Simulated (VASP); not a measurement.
A run of VASP 6.6.1:

POSCAR

```
SiO2
1.0
    5.0184321845      0.0000000000      0.0000000000
   -2.5092160922      4.3460897589      0.0000000000
    0.0000000000      0.0000000000      5.5095000401
Si O
3 6
Direct
    0.0000000000      0.4764209224      0.3333333333
    0.5235790776      0.5235790776      0.0000000000
    0.4764209224      0.0000000000      0.6666666667
    0.1583703054      0.7439649976      0.5389839560
    0.5855946922      0.8416296946      0.8723172893
    0.2560350024      0.4144053078      0.2056506227
    0.4144053078      0.2560350024      0.7943493773
    0.8416296946      0.5855946922      0.1276827107
    0.7439649976      0.1583703054      0.4610160440
```

The input INCAR.step1:

```
ALGO = Normal
EDIFF = 1E-6
ENCUT = 520
GGA = PE
GGA_COMPAT = F
ISIF = 2
ISMEAR = 0
LASPH = T
LCHARG = T
LORBIT = 11
LREAL = F
LWAVE = F
NBANDS = 34
NEDOS = 2001
NELM = 120
PREC = Accurate
SIGMA = 0.02
```

Contents of KPOINTS.step1:

```
k-points
0
Gamma
  6 6 4
```

INCAR.step2

```
ALGO = Normal
EDIFF = 1E-6
ENCUT = 520
GGA = PE
GGA_COMPAT = F
ICHARG = 11
ISIF = 2
ISMEAR = -5
LASPH = T
LCHARG = F
LORBIT = 10
LREAL = F
LWAVE = F
NEDOS = 2001
NELM = 120
PREC = Accurate
SIGMA = 0.02
```

File KPOINTS.step2:

```
k-points
0
Gamma
  9 9 6
```

Potentials or basis: VASP PAW PBE potentials, release 64 (Si, O).

The run is started by

```console
$ cat potpaw_PBE.64/Si/POTCAR potpaw_PBE.64/O/POTCAR > POTCAR
$ cp INCAR.step1 INCAR
$ cp KPOINTS.step1 KPOINTS
$ mpirun -np 1 vasp_std > vasp.out
$ cp INCAR.step2 INCAR
$ cp KPOINTS.step2 KPOINTS
$ mpirun -np 1 vasp_std > vasp.out
```

Hardware: 1 thread of Intel Xeon 8259CL, with other jobs on the host.

Task: Estimate the wall time of this run.

Result: Wall time 5.8 min on 1 thread of Intel Xeon 8259CL, on a shared host, peak memory 0.32 GiB. Counts: k points 62.
